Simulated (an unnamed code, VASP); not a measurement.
## Rb3Sn: VASP beside the unnamed code

INCAR

```
PREC = Accurate ; ENCUT = 520
EDIFF = 1E-7 ; ISMEAR = 0
SIGMA = 0.1 ; LREAL = False
LASPH = True ; NELM = 100
ALGO = Normal ; ISIF = 2
LWAVE = False ; LCHARG = False
GGA = PE ; NBANDS = 28
```

The input KPOINTS:

```
Automatic mesh
0
Gamma
  5 5 5
```

File POSCAR:

```
Rb3Sn
1.0
    0.0000000000      4.6585840000      4.6585840000
    4.6585840000      0.0000000000      4.6585840000
    4.6585840000      4.6585840000      0.0000000000
Rb Sn
3 1
Direct
    0.2510732875      0.2489267125      0.2510732875
    0.7500000000      0.7500000000      0.7500000000
    0.5000000000      0.5000000000      0.5000000000
    0.0000000000      0.0000000000      0.0000000000
```

Input for the unnamed code:

```yaml
crystal:
  lattice:
    - [0.0, 4.658584, 4.658584]
    - [4.658584, 0.0, 4.658584]
    - [4.658584, 4.658584, 0.0]
  atoms:
    - { symbol: Rb, position: [0.2510732875053879, 0.2489267124946121, 0.2510732875053879] }
    - { symbol: Rb, position: [0.75, 0.75, 0.75] }
    - { symbol: Rb, position: [0.5, 0.5, 0.5] }
    - { symbol: Sn, position: [0.0, 0.0, 0.0] }
basis:
  ecutwfc: 450.0
kpoints:
  mp_grid:
    grid: [5, 5, 5]
hamiltonian:
  xc: pbe
scf:
  occupations:
    method: gaussian
output:
  forces: true
```

Alike in both runs: task single point; functional PBE; k mesh 5 × 5 × 5; no spin polarisation.

```csv
,VASP,unnamed code
version,VASP 6.6.1,unnamed code
potentials or method,"VASP PAW PBE potentials, release 64 (Rb_sv, Sn_d), cutoff 520 eV","plane waves, PAW"
occupations,"gaussian, width 0.1 eV",gaussian
valence electrons in the cell,41,41
```

|  | VASP | unnamed code | unnamed code less VASP |
| --- | --- | --- | --- |
| rms of the force components (eV/Å) | 0.003 | 0.003 | 0.0000 |

Atom by atom the forces differ by 0.000 eV/Å (rms over components).

How long it took:

- unnamed code: 11 s of wall time on 1 thread of an Arm Neoverse V1.

Each time is that of a single run on a host shared with other jobs, which can slow it. A run may also have computed things that aren't shown. The unnamed code was a development build. These times show the scale of the cost.
